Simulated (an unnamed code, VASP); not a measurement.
One calculation of MgPd, two programs

```
Mg Pd
1.0
     3.15472    0.00000    0.00000
     0.00000    3.15472    0.00000
     0.00000    0.00000    3.15472
Mg Pd
1 1
Direct
  0.03012 0.07607 0.00692
  0.49011 0.53034 0.49262
```

Alike in both runs: task single point; functional LDA; k mesh 6 × 6 × 6; no spin polarisation.

|  | VASP | unnamed code |
| --- | --- | --- |
| version | VASP 6.6.1 | unnamed code |
| potentials or method | VASP PAW LDA potentials, release 64 (Mg, Pd), cutoff 520 eV | plane waves, PAW |
| occupations | fermi-dirac, width 0.1 eV | fermi-dirac |
| valence electrons in the cell | 12 | 28 |

|  | VASP | unnamed code | unnamed code less VASP |
| --- | --- | --- | --- |
| pressure (GPa) | -3.6 | -3.3 | +0.27 |
| traceless stress, the component that is largest in VASP (GPa) | 1.22 | 1.21 | -0.008 |
| rms of the force components (eV/Å) | 0.478 | 0.474 | -0.0040 |

LDA's correlation is that of Perdew and Zunger in VASP and of Perdew and Wang (1992) in the unnamed code. Atom by atom the forces differ by 0.004 eV/Å (rms over components). VASP's potentials hold 12 valence electrons a cell and the unnamed code's 28, so a difference there can come from the potentials and not from the codes. The unnamed code's warnings: stress scf threshold loose.
